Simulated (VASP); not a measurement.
# BP (F-43m) in VASP: a series of runs

Runs on BP. Level: r2SCAN. Tasks: single point.

Program: VASP 6.6.1. These are calculated values, not measurements. Logs are shortened: lines on timing, memory, paths and dates and some standing lists are left out, and cuts for length are marked.

### Step 1. The cell of the first run

The structure is cubic, space group F-43m (No. 216). The conventional cell has a = 4.520 Å, b = 4.520 Å, c = 4.520 Å, α = 90.00°, β = 90.00°, γ = 90.00°. B (site symmetry -43m) has 4 P at 1.96 Å within 2.6 Å. P (site symmetry -43m) has 4 B at 1.96 Å within 2.6 Å.

### Step 2. Single point, r2SCAN

POSCAR reads:

```
BP
1.0
    0.0000000000      2.2600000000      2.2600000000
    2.2600000000      0.0000000000      2.2600000000
    2.2600000000      2.2600000000      0.0000000000
B P
1 1
Direct
    0.0000000000      0.0000000000      0.0000000000
    0.2500000000      0.2500000000      0.2500000000
```

INCAR.step1 reads:

```
SYSTEM = BP
PREC = Accurate
ENCUT = 550
ISMEAR = 0
SIGMA = 0.1
LREAL = .False.
LASPH = .True.
NELM = 120
NBANDS = 11
GGA = PE
ALGO = Normal
EDIFF = 1E-5
LWAVE = .True.
LCHARG = .False.
GGA_COMPAT = .False.
```

INCAR.step2 reads:

```
SYSTEM = BP
PREC = Accurate
ENCUT = 550
EDIFF = 1E-6
ISMEAR = 0
SIGMA = 0.1
LREAL = .False.
LASPH = .True.
NELM = 120
ALGO = Normal
ISIF = 2
LWAVE = .False.
LCHARG = .False.
METAGGA = R2SCAN
LMIXTAU = .True.
NBANDS = 11
ISTART = 1
GGA_COMPAT = .False.
```

KPOINTS reads:

```
regular mesh
0
Gamma
  8 8 8
  0 0 0
```

Potentials or basis: VASP PAW PBE potentials, release 64 (B, P).

Run with:

```
> cat potpaw_PBE.64/B/POTCAR potpaw_PBE.64/P/POTCAR > POTCAR
> cp INCAR.step1 INCAR
> mpirun -np 1 vasp_std > vasp.out
> cp INCAR.step2 INCAR
> mpirun -np 1 vasp_std > vasp.out
```

OUTCAR:

```text
SYSTEM = BP
   PREC = Accurate
   ENCUT = 550
   EDIFF = 1E-6
   ISMEAR = 0
   LREAL = .False.
   LASPH = .True.
   NELM = 120
   ISIF = 2
   METAGGA = R2SCAN
   ISTART = 1

 ion  position               nearest neighbor table
   1  0.000  0.000  0.000-   2 1.96   2 1.96   2 1.96   2 1.96
   2  0.250  0.250  0.250-   1 1.96   1 1.96   1 1.96   1 1.96

  LATTYP: Found a face centered cubic cell.
 ALAT       =     4.5200000000

  Lattice vectors:

 A1 = (   0.0000000000,   2.2600000000,   2.2600000000)
 A2 = (   2.2600000000,   0.0000000000,   2.2600000000)
 A3 = (   2.2600000000,   2.2600000000,   0.0000000000)

Analysis of symmetry for initial positions (statically):
=====================================================================
 Subroutine PRICEL returns:
 Original cell was already a primitive cell.

 Routine SETGRP: Setting up the symmetry group for a
 face centered cubic supercell.

 Subroutine GETGRP returns: Found 24 space group operations
 (whereof 24 operations were pure point group operations)
 out of a pool of 48 trial point group operations.

The static configuration has the point symmetry T_d .

Analysis of symmetry for dynamics (positions and initial velocities):
=====================================================================
 Subroutine PRICEL returns:
 Original cell was already a primitive cell.

 Routine SETGRP: Setting up the symmetry group for a
 face centered cubic supercell.

 Subroutine GETGRP returns: Found 24 space group operations
 (whereof 24 operations were pure point group operations)
 out of a pool of 48 trial point group operations.

The dynamic configuration has the point symmetry T_d .

 Subroutine INISYM returns: Found 24 space group operations
 (whereof 24 operations are pure point group operations),
 and found     1 'primitive' translations

----------------------------------------------------------------------------------------

                                     Primitive cell

  volume of cell :      23.0864

  direct lattice vectors                    reciprocal lattice vectors
     0.000000000  2.260000000  2.260000000    -0.221238938  0.221238938  0.221238938
     2.260000000  0.000000000  2.260000000     0.221238938 -0.221238938  0.221238938
     2.260000000  2.260000000  0.000000000     0.221238938  0.221238938 -0.221238938

  length of vectors
     3.196122651  3.196122651  3.196122651     0.383197081  0.383197081  0.383197081

  position of ions in fractional coordinates (direct lattice)
     0.000000000  0.000000000  0.000000000
     0.250000000  0.250000000  0.250000000

  ion indices of the primitive-cell ions
   primitive index   ion index
                 1           1
                 2           2

----------------------------------------------------------------------------------------

 KPOINTS: regular mesh

Automatic generation of k-mesh.
 Grid dimensions read from file:
 generate k-points for:    8    8    8

 Generating k-lattice:

  Cartesian coordinates                     Fractional coordinates (reciprocal lattice)
    -0.027654867  0.027654867  0.027654867     0.125000000  0.000000000  0.000000000
     0.027654867 -0.027654867  0.027654867     0.000000000  0.125000000  0.000000000
     0.027654867  0.027654867 -0.027654867     0.000000000  0.000000000  0.125000000

  Length of vectors
     0.047899635  0.047899635  0.047899635

  Shift w.r.t. Gamma in fractional coordinates (k-lattice)
     0.000000000  0.000000000  0.000000000

 Subroutine IBZKPT returns following result:
 ===========================================

 Found     29 irreducible k-points:

 Following reciprocal coordinates:
            Coordinates               Weight
  0.000000  0.000000  0.000000      1.000000
  0.125000  0.000000  0.000000      8.000000
  0.250000  0.000000  0.000000      8.000000
  0.375000  0.000000  0.000000      8.000000
  0.500000  0.000000  0.000000      4.000000
  0.125000  0.125000  0.000000      6.000000
[... 16 lines left out ...]
  0.500000  0.250000  0.125000     48.000000
 -0.375000  0.250000  0.125000     24.000000
 [... further k-points ...]
   k-points           NKPTS =     29   k-points in BZ     NKDIM =     29   number of bands    NBANDS=     11
   number of dos      NEDOS =    301   number of ions     NIONS =      2
   total plane-waves  NPLWV =  13824
   dimension x,y,z NGX =    24 NGY =   24 NGZ =   24
   dimension x,y,z NGXF=    48 NGYF=   48 NGZF=   48
   ions per type =               1   1
   NGX,Y,Z   is equivalent  to a cutoff of  12.48, 12.48, 12.48 a.u.
   NGXF,Y,Z  is equivalent  to a cutoff of  24.97, 24.97, 24.97 a.u.
 SYSTEM =  BP
   PREC   = accura    normal or accurate (medium, high low for compatibility)
   ISTART =      1    job   : 0-new  1-cont  2-samecut
   ICHARG =      0    charge: 1-file 2-atom 10-const
   ISPIN  =      1    spin polarized calculation?
   LNONCOLLINEAR =      F non collinear calculations
   LSORBIT =      F    spin-orbit coupling
   LASPH  =      T    aspherical Exc in radial PAW
   ENCUT  =  550.0 eV  40.42 Ry    6.36 a.u.   6.11  6.11  6.11*2*pi/ulx,y,z
   NELM   =    120;   NELMIN=  2; NELMDL=  0     # of ELM steps
   EDIFF  = 0.1E-05   stopping-criterion for ELM
   LREAL  =      F    real-space projection
   EDIFFG = 0.1E-04   stopping-criterion for IOM
   NSW    =      0    number of steps for IOM
   IBRION =     -1    ionic relax: 0-MD 1-quasi-New 2-CG
   NFREE  =      0    steps in history (QN), initial steepest desc. (CG)
   ISIF   =      2    stress and relaxation
   ISYM   =      2    0-nonsym 1-usesym 2-fastsym
   POTIM  = 0.5000    time-step for ionic-motion
   TEBEG  =    0.0;   TEEND  =   0.0 temperature during run
   PSTRESS=    0.0 pullay stress
   NELECT =       8.0000    total number of electrons
   NUPDOWN=      -1.0000    fix difference up-down
   EMIN   =  10.00;   EMAX   =-10.00  energy-range for DOS
   EFERMI =   0.00;   METHOD = LEGACY
   ISMEAR =     0;   SIGMA  =   0.10  broadening in eV -4-tet -1-fermi 0-gaus
   EFERMI_NEDOS =   21; number of points for ismear=-14 and -15
   IALGO  =     38    algorithm
   IMIX   =      4    mixing-type and parameters
     AMIX     =   0.40;   BMIX     =  1.00
     AMIX_MAG =   1.60;   BMIX_MAG =  1.00
  volume/ion in A,a.u.               =      11.54        77.90
  Fermi-wavevector in a.u.,A,eV,Ry     =   1.149881  2.172961 17.989994  1.322227
  Thomas-Fermi vector in A             =   2.286549
   LORBIT       =      0    0 simple, 1 ext, 2 COOP (PROOUT), +10 PAW based schemes
   METAGGA = R2SCAN    functional components
   LHFCALC =     F    Hartree Fock is set to
   AEXX    =    0.0000 exact exchange contribution
   IVDW    =     0    specifies the selected vdW correction
   LEPSILON=     F    determine dielectric tensor
   LRPA    =     F    only Hartree local field effects (RPA)
 non-spin polarized calculation
 Gauss-broadening in eV      SIGMA  =   0.10
  energy-cutoff  :      550.00
  volume of cell :       23.09
 maximum number of plane-waves:       692
   NGX = 13   NGY = 13   NGZ = 13

 number of electron       8.0000001 magnetization

 Free energy of the ion-electron system (eV)
  ---------------------------------------------------
  ext. energy  EPLUGINS =         0.00000000
  ---------------------------------------------------
  free energy    TOTEN  =       -17.30967860 eV

  energy without entropy =      -17.30967860  energy(sigma->0) =      -17.30967860

 E-fermi :   7.9651     XC(G=0): -11.5545

 val. band max:        7.5322850587   @ k =   0.0000   0.0000   0.0000
 cond. band min:       8.9949303328   @ k =   0.3750   0.3750   0.0000
 fundamental gap:      1.4626452741
 Fermi energy:         7.9651204569

 k-point     1 :       0.0000    0.0000    0.0000
  band No.  band energies     occupation
      1      -8.8377      2.00000
      2       7.5323      2.00000
      3       7.5323      2.00000
      4       7.5323      2.00000
      5      11.1909      0.00000
      6      11.1909      0.00000
      7      11.1909      0.00000
      8      15.7351      0.00000
      9      20.0273      0.00000
     10      20.2124      0.00000
     11      20.2124      0.00000

 k-point     2 :       0.1250    0.0000    0.0000
  band No.  band energies     occupation
      1      -8.5394      2.00000
      2       5.5672      2.00000
      3       7.0746      2.00000
      4       7.0746      2.00000
      5      11.8144      0.00000
      6      11.8271      0.00000
      7      11.8271      0.00000
      8      16.5370      0.00000
      9      19.3045      0.00000
     10      19.3045      0.00000
     11      20.9019      0.00000

 k-point     3 :       0.2500    0.0000    0.0000
  band No.  band energies     occupation
      1      -7.6640      2.00000
      2       2.3958      2.00000
      3       6.3377      2.00000
      4       6.3377      2.00000
      5      11.9495      0.00000
      6      12.6479      0.00000
      7      12.6479      0.00000
      8      18.0371      0.00000
      9      19.0735      0.00000
     10      19.0735      0.00000
     11      21.5688      0.00000

 k-point     4 :       0.3750    0.0000    0.0000
  band No.  band energies     occupation
      1      -6.3222      2.00000
      2      -0.4969      2.00000
      3       5.8270      2.00000
      4       5.8270      2.00000
      5      11.8124      0.00000
      6      12.6902      0.00000
      7      12.6902      0.00000
      8      18.5616      0.00000
      9      20.8942      0.00000
     10      20.8942      0.00000
     11      22.4349      0.00000

 k-point     5 :       0.5000    0.0000    0.0000
  band No.  band energies     occupation
      1      -5.2985      2.00000
      2      -2.0564      2.00000
      3       5.6522      2.00000
      4       5.6522      2.00000
      5      11.7457      0.00000
      6      12.5697      0.00000
      7      12.5697      0.00000
      8      18.4970      0.00000
      9      23.0968      0.00000
     10      23.0968      0.00000
     11      23.5214      0.00000
[... 211 lines left out ...]
 k-point    21 :       0.5000    0.5000    0.0000
  band No.  band energies     occupation
      1      -3.6116      2.00000
      2      -1.6593      2.00000
      3       3.1424      2.00000
      4       3.1424      2.00000
      5       9.0483      0.00000
      6       9.4306      0.00000
      7      20.7131      0.00000
      8      20.7131      0.00000
      9      24.0853      0.00000
     10      25.2158      0.00000
     11      26.5317      0.00000

 k-point    22 :       0.3750    0.2500    0.1250
  band No.  band energies     occupation
      1      -6.8947      2.00000
      2       2.2967      2.00000
      3       3.5041      2.00000
      4       5.4258      2.00000
      5      11.3066      0.00000
      6      13.9810      0.00000
      7      14.2495      0.00000
      8      15.6408      0.00000
      9      19.9121      0.00000
     10      22.3981      0.00000
     11      24.3256      0.00000

 k-point    23 :       0.5000    0.2500    0.1250
  band No.  band energies     occupation
      1      -5.5825      2.00000
      2      -0.0082      2.00000
      3       2.8140      2.00000
      4       4.6079      2.00000
      5      11.9995      0.00000
      6      13.4252      0.00000
      7      15.4432      0.00000
      8      16.4980      0.00000
      9      20.9028      0.00000
     10      21.8093      0.00000
     11      25.7461      0.00000

 k-point    24 :      -0.3750    0.2500    0.1250
  band No.  band energies     occupation
      1      -4.5886      2.00000
      2      -1.4531      2.00000
      3       2.7297      2.00000
      4       4.2157      2.00000
      5      12.0933      0.00000
      6      13.1340      0.00000
      7      16.5092      0.00000
      8      18.1195      0.00000
      9      18.6790      0.00000
     10      22.9227      0.00000
     11      25.4390      0.00000

 [... further k-points ...]
[... 5 lines left out ...]
  --------------------------------------------------------------------------------------
  -------------------------------------------------------------------------------------
  Total        0.1993452      0.1993452      0.1993452      0.0000000      0.0000000     -0.0000000
  in kB       13.8344217     13.8344217     13.8344217      0.0000000      0.0000000     -0.0000000
  external PRESSURE =      13.8344217 kB  Pullay stress =       0.0000000 kB

 VOLUME and BASIS-vectors are now :
 -----------------------------------------------------------------------------
  energy-cutoff  :      550.00
  volume of cell :       23.09
      direct lattice vectors                 reciprocal lattice vectors
     0.000000000  2.260000000  2.260000000    -0.221238938  0.221238938  0.221238938
     2.260000000  0.000000000  2.260000000     0.221238938 -0.221238938  0.221238938
     2.260000000  2.260000000  0.000000000     0.221238938  0.221238938 -0.221238938

 POSITION                                       TOTAL-FORCE (eV/Angst)
 -----------------------------------------------------------------------------------
      0.00000      0.00000      0.00000         0.000000      0.000000      0.000000
      1.13000      1.13000      1.13000        -0.000000     -0.000000     -0.000000
 -----------------------------------------------------------------------------------
    total drift:                                0.000000      0.000000      0.000000

  FREE ENERGIE OF THE ION-ELECTRON SYSTEM (eV)
  ---------------------------------------------------
  free  energy   TOTEN  =       -17.3096785969 eV

  energy  without entropy=      -17.3096785969  energy(sigma->0) =      -17.30967860
```

Wall time 26 s (1 thread of Intel Xeon 8481C, shared host); peak memory 0.13 GiB.

Results:

| Quantity | Value |
| --- | --- |
| Free energy | -17.3097 eV |
| Pressure | 1.4 GPa |
| Band gap on the k mesh | 1.46 eV (least direct gap 3.66 eV) |

Levels at points of the mesh, in eV from the valence-band top:
```tsv
k point	band 2	band 3	band 4	band 5	band 6	band 7
(0.00, 0.00, 0.00)	0.00	0.00	0.00	3.66	3.66	3.66
(0.50, 0.00, 0.00)	-9.59	-1.88	-1.88	4.21	5.04	5.04
(0.50, 0.50, 0.00)	-9.19	-4.39	-4.39	1.52	1.90	13.18
```

Caveat: the PAW data sets were made with another functional, which shifts forces and pressure a little. A k mesh can miss the band edges.

### Step 3. Single point, r2SCAN

This run uses another cell than the first one, of 11.67 Å³/atom.

POSCAR reads:

```
BP
1.0
    0.0000000000      2.2681242764      2.2681242764
    2.2681242764      0.0000000000      2.2681242764
    2.2681242764      2.2681242764      0.0000000000
B P
1 1
Direct
    0.0000000000      0.0000000000      0.0000000000
    0.2500000000      0.2500000000      0.2500000000
```

INCAR.step1: that of step 2 with these lines changed.

```diff
@@ -4,3 +4,3 @@
 ISMEAR = 0
-SIGMA = 0.1
+SIGMA = 0.02
 LREAL = .False.
```

INCAR.step2: that of step 2 with these lines changed.

```diff
@@ -5,3 +5,3 @@
 ISMEAR = 0
-SIGMA = 0.1
+SIGMA = 0.02
 LREAL = .False.
@@ -12,5 +12,7 @@
 LWAVE = .False.
-LCHARG = .False.
+LCHARG = .True.
 METAGGA = R2SCAN
 LMIXTAU = .True.
+LELF = .True.
+LVHAR = .True.
 NBANDS = 11
```

KPOINTS reads:

```
Automatic mesh
0
Gamma
  10 10 10
  0 0 0
```

Potentials or basis: VASP PAW PBE potentials, release 64 (B, P).

Run with:

```
> cat potpaw_PBE.64/B/POTCAR potpaw_PBE.64/P/POTCAR > POTCAR
> cp INCAR.step1 INCAR
> mpirun -np 1 vasp_std > vasp.out
> cp INCAR.step2 INCAR
> mpirun -np 1 vasp_std > vasp.out
```

Wall time 54 s (1 thread of Intel Xeon (Emerald Rapids), shared host); peak memory 0.16 GiB.

The run converged. Its results:

```
Free energy            : -17.3124 eV
Pressure               : -0.5 GPa
Band gap on the k mesh : 1.45 eV (least direct gap 3.64 eV)
```

Levels at points of the mesh, in eV from the valence-band top:
| k point | band 1 | band 2 | band 3 | band 4 | band 5 | band 6 | band 7 | band 8 | band 9 |
| --- | --- | --- | --- | --- | --- | --- | --- | --- | --- |
| (0.00, 0.00, 0.00) | -16.27 | 0.00 | 0.00 | 0.00 | 3.64 | 3.64 | 3.64 | 8.03 | 12.41 |
| (0.50, 0.00, 0.00) | -12.77 | -9.51 | -1.87 | -1.87 | 4.15 | 5.03 | 5.03 | 10.92 | 15.49 |
| (0.50, 0.50, 0.00) | -11.10 | -9.13 | -4.35 | -4.35 | 1.54 | 1.91 | 13.07 | 13.07 | 16.41 |

Caveat: the PAW data sets were made with another functional, which shifts forces and pressure a little.
